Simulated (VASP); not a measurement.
CaO, 2 atoms in the cell. Symmetry: Fm-3m, No. 225, cubic system. Conventional cell: a = 4.230 Å, b = 4.230 Å, c = 4.230 Å, α = 90.00°, β = 90.00°, γ = 90.00°. Ca (site symmetry m-3m) has 6 O at 2.11 Å within 2.8 Å. O (site symmetry m-3m) has 6 Ca at 2.11 Å within 2.8 Å. 

- Program: VASP 6.6.1
- Task: relaxation of cell and atoms
- Functional: PBE
- Potentials or basis: VASP PAW PBE potentials, release 64 (Ca_sv, O)
- Cutoff: 600 eV
- k mesh: 14 × 14 × 14
- Occupations: gaussian, width 0.02 eV
- Spin: no spin polarisation
- Target pressure: 100 GPa
- Dipole correction: no
- Further INCAR settings: ALGO = Normal; EDIFF = 1e-07; IBRION = 2; EDIFFG = -0.004; NSW = 70; ISIF = 3

Potentials or basis: VASP PAW PBE potentials, release 64 (Ca_sv, O).

Run with:

```console
$ cat potpaw_PBE.64/Ca_sv/POTCAR potpaw_PBE.64/O/POTCAR > POTCAR
$ mpirun -np 1 vasp_std > vasp.out
```

Hardware: 1 thread of Intel Xeon 8481C (shared host).

Problem. Estimate the wall time of this run.

Solution. Run time: 46 s on 1 thread of Intel Xeon 8481C, on a shared host, peak memory 0.17 GiB. Counts: scf iterations 36, k points 104, ion steps 3.
